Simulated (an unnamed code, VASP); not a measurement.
**Two plane-wave programs on MgS**

The input INCAR:

```
SYSTEM = MgS
PREC = Accurate
ENCUT = 600
EDIFF = 1E-6
ISMEAR = 0
SIGMA = 0.02
LREAL = .False.
LASPH = .True.
NELM = 120
ALGO = Normal
ISIF = 2
LWAVE = .False.
LCHARG = .True.
LELF = .True.
LVHAR = .True.
NBANDS = 11
GGA_COMPAT = .False.
```

Contents of KPOINTS:

```
Automatic mesh
0
Gamma
  8 8 8
  0 0 0
```

File POSCAR:

```
MgS
1.0
    0.0000000000      2.5648455787      2.5648455787
    2.5648455787      0.0000000000      2.5648455787
    2.5648455787      2.5648455787      0.0000000000
Mg S
1 1
Direct
    0.0000000000      0.0000000000      0.0000000000
    0.5000000000      0.5000000000      0.5000000000
```

Input for the unnamed code:

```yaml
crystal:
  lattice:
    - [0.0, 2.5648455762, 2.5648455762]
    - [2.5648455762, 0.0, 2.5648455762]
    - [2.5648455762, 2.5648455762, 0.0]
  atoms:
    - { symbol: Mg, position: [0.0, 0.0, 0.0] }
    - { symbol: S, position: [0.5, 0.5, 0.5] }
basis:
  ecutwfc: 420
kpoints:
  mp_grid: { grid: [8, 8, 8] }
  band_path:
    path:
      - [[0.0, 0.0, 0.0], [0.5, 0.0, 0.5], [0.625, 0.25, 0.625]]
      - [[0.375, 0.375, 0.75], [0.0, 0.0, 0.0], [0.5, 0.5, 0.5], [0.5, 0.25, 0.75], [0.5, 0.0, 0.5]]
    npoints: 10
hamiltonian:
  xc: lda
  pseudopotentials: { kind: paw, paw: { folder: soft_1 } }
scf:
  occupations: { method: gaussian, width: 0.02 }
  n_extra_bands: 7
output:
  forces: true
  stress: true
  eigenvalues: true
```

Alike in both runs: task single point; functional LDA; k mesh 8 × 8 × 8; occupations gaussian, width 0.02 eV; no spin polarisation.

|  | VASP | unnamed code |
| --- | --- | --- |
| version | VASP 6.6.1 | unnamed code |
| potentials or method | VASP PAW LDA potentials, release 64 (Mg, S), cutoff 600 eV | scalar-relativistic, plane waves, PAW |
| valence electrons in the cell | 8 | 16 |

The unnamed code gave:

| Item | Value |
| --- | --- |
| gap on the k mesh at the Fermi level (eV) | 2.65 |
| least direct gap on the mesh (eV) | 3.82 |
| pressure (GPa) | 0.0 |

Question: What did VASP give for the same quantities?

Answer: gap on the k mesh at the Fermi level (eV): 2.65; least direct gap on the mesh (eV): 3.84; pressure (GPa): -0.6.

LDA's correlation is that of Perdew and Zunger in VASP and of Perdew and Wang (1992) in the unnamed code. VASP's potentials hold 8 valence electrons a cell and the unnamed code's 16, so a difference there can come from the potentials and not from the codes.

How long it took:

- unnamed code: 0.22 s of wall time on 6 threads of an AMD EPYC 9R45 (Zen 5), started by `dft run input.yaml --threads 6 --pin off --max-ram 18432MiB --backend cpu --events-out ev --progress --plain --runs-dir out`.

Each run was timed once on a shared host, so it is rough. A time includes anything else that the run computed. The unnamed code was a development build. These times show the scale of the cost.
